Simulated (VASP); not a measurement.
Wanted: the native input for a VASP 6.6.1 run.

| Item | Value |
| --- | --- |
| Task | single point |
| Functional | PBE |
| Dispersion | D3(BJ) |
| Potentials or basis | VASP PAW PBE potentials, release 64 (B, P) |
| Cutoff | 420 eV |
| k mesh | 12 × 12 × 1 |
| Occupations | gaussian, width 0.04 eV |
| Spin | no spin polarisation |
| Dipole correction | yes |
| Further INCAR settings | ALGO = Normal; EDIFF = 1e-06; NBANDS = 11; NELMDL = -8 |

The structure of BP (v_r2.b) lies in POSCAR:

```
BP
1.0
    3.1484574320      0.0000000000      0.0000000000
   -1.5742287160      2.7266441189      0.0000000000
    0.0000000000      0.0000000000     18.2000000000
B P
1 1
Direct
    0.3333333333      0.6666666667      0.6077800206
    0.6666666667      0.3333333333      0.6076255032
```

These files were run (other wordings do the same):

INCAR

```
ALGO = Normal ; DIPOL = 0.5 0.5 0.608
EDIFF = 1E-6 ; ENCUT = 420
GGA = PE ; GGA_COMPAT = F
IDIPOL = 3 ; ISIF = 2
ISMEAR = 0 ; IVDW = 12
LASPH = T ; LCHARG = F
LDIPOL = T ; LREAL = F
LWAVE = F ; NBANDS = 11
NELM = 120 ; NELMDL = -8
PREC = Accurate ; SIGMA = 0.04
```

KPOINTS

```
k-points
0
Gamma
  12 12 1
```

Potentials or basis: VASP PAW PBE potentials, release 64 (B, P).

Command:

```console
$ cat potpaw_PBE.64/B/POTCAR potpaw_PBE.64/P/POTCAR > POTCAR
$ mpirun -np 1 vasp_std > vasp.out
```

Results of the run:

```
Largest force              : 0.006 eV/Å
Band gap on the k mesh     : 0.84 eV, direct
Dispersion energy per atom : -0.134 eV
```

Wall time 36 s on 1 thread of Intel(R) Xeon(R) Platinum 8488C (Sapphire Rapids) (shared host), peak memory 0.25 GiB.
